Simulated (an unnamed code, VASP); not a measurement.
**Two plane-wave programs on Zr4Cl**

Contents of INCAR:

```
PREC = Accurate
ENCUT = 600
EDIFF = 1E-6
ISMEAR = 0
SIGMA = 0.1
LREAL = False
LASPH = True
NELM = 60
ALGO = Normal
ISIF = 3
LWAVE = False
LCHARG = False
GGA = PE
IBRION = 2
NSW = 90
EDIFFG = -0.04
```

Contents of KPOINTS:

```
regular mesh
0
Gamma
  4 4 4
```

File POSCAR:

```
Zr4Cl
1.0
    4.5351722900      0.0000000000      0.0000000000
    0.0000000000      4.5351722900      0.0000000000
    0.0000000000      0.0000000000      4.5351722900
Zr Cl
4 1
Direct
    0.5000000000      0.0000000000      0.0000000000
    0.0000000000      0.5000000000      0.0000000000
    0.0000000000      0.0000000000      0.5000000000
    0.5000000000      0.5000000000      0.5000000000
    0.0000000000      0.0000000000      0.0000000000
```

Input for the unnamed code:

```yaml
crystal:
  lattice:
    - [4.53517229, 0.0, 0.0]
    - [0.0, 4.53517229, 0.0]
    - [0.0, 0.0, 4.53517229]
  atoms:
    - { symbol: Zr, position: [0.5, 0.0, 0.0] }
    - { symbol: Zr, position: [0.0, 0.5, 0.0] }
    - { symbol: Zr, position: [0.0, 0.0, 0.5] }
    - { symbol: Zr, position: [0.5, 0.5, 0.5] }
    - { symbol: Cl, position: [0.0, 0.0, 0.0] }
basis:
  ecutwfc: 420
kpoints:
  mp_grid: { grid: [4, 4, 4] }
hamiltonian:
  xc: pbe
scf:
  occupations: { method: gaussian, width: 0.1 }
  lower_state_search: "off"
output:
  forces: true
  stress: true
  eigenvalues: true
relax:
  adjacent_minimum: "off"
  f_tol: 0.04
  max_steps: 70
  cell: { stress_tol: 0.4 }
```

Alike in both runs: task relaxation of cell and atoms; functional PBE; k mesh 4 × 4 × 4; occupations gaussian, width 0.1 eV; no spin polarisation.

|  | VASP | unnamed code |
| --- | --- | --- |
| version | VASP 6.6.1 | unnamed code |
| potentials or method | VASP PAW PBE potentials, release 64 (Zr_sv, Cl), cutoff 600 eV | scalar-relativistic, plane waves, PAW |
| valence electrons in the cell | 55 | 55 |

|  | VASP | unnamed code | unnamed code less VASP |
| --- | --- | --- | --- |
| gap on the k mesh at the Fermi level, each at its own relaxed structure (eV) | none | none | - |
| relaxed volume (Å³/atom) | 22.53 | 22.52 | -0.009 |
| relaxed length of the cell vector where the two differ most in proportion (Å) | 4.829 | 4.829 | -0.0006 |

A gap of «none» marks a metal or a gap that the smearing closes.

Noted on VASP's run: the volume moved by over 15 %.

Time and hardware:

- unnamed code: 11 s of wall time on 1 thread of an Intel Xeon Platinum 8488C (Sapphire Rapids), started by `dft run input.yaml --threads 1 --pin off --max-ram 2560MiB --backend cpu --events-out ev --progress --plain --runs-dir out`.

Each time is that of a single run on a host shared with other jobs, which can slow it. The unnamed code's time covers its whole relaxation, of 5 steps. The unnamed code was a development build.
